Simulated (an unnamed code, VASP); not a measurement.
# One calculation of SiC, two programs

```xyz
8
Lattice="4.3480 0.0000 0.0000 0.0000 -4.3480 0.0000 0.0000 0.0000 -4.3480" Properties=species:S:1:pos:R:3 pbc="T T T"
Si    0.0000   -2.3540   -2.1740
Si    2.1740    0.0000   -2.1740
Si    2.1740   -2.1740    0.0000
Si    0.0000    0.0000    0.0000
C     3.2610   -3.2610   -3.2610
C     1.0870   -1.0870   -3.2610
C     1.0870   -3.2610   -1.0870
C     3.2610   -1.0870   -1.0870
```

Alike in both runs: task single point; functional r2SCAN; k mesh 6 × 6 × 6; occupations gaussian, width 0.05 eV; no spin polarisation.

|  | VASP | unnamed code |
| --- | --- | --- |
| version | VASP 6.6.1 | unnamed code |
| potentials or method | VASP PAW PBE potentials, release 64 (Si, C) | scalar-relativistic, plane waves, PAW |
| plane-wave cutoff (eV) | 520 | 500 |
| valence electrons in the cell | 32 | 32 |

```csv
,VASP,unnamed code,unnamed code less VASP
gap on the k mesh at the Fermi level (eV),0.96,0.95,-0.009
least direct gap on the mesh (eV),0.96,0.95,-0.009
pressure (GPa),2.3,2.5,+0.20
"traceless stress, the component that is largest in VASP (GPa)",2.94,2.97,+0.028
rms of the force components (eV/Å),1.124,1.127,+0.0028
```

VASP's potentials were made for PBE, not for r2SCAN. Atom by atom the forces differ by 0.003 eV/Å (rms over components).

Time and hardware:

|  | VASP | unnamed code |
| --- | --- | --- |
| wall time | not given | 5.1 s |
| run on | 1 core | 2 threads |
| processor | AMD EPYC 7R13 (Zen 3) | Intel Xeon 6975P-C (Granite Rapids) |
| launch command | `mpirun -np 1 vasp_std > vasp.out` | `dft run input.yaml --threads 2 --pin off --max-ram 5120MiB --backend cpu --events-out ev --progress --plain --runs-dir out` |

Each time is that of a single run on a shared host, so it is rough. A time includes anything else that the run computed. The unnamed code was a development build.
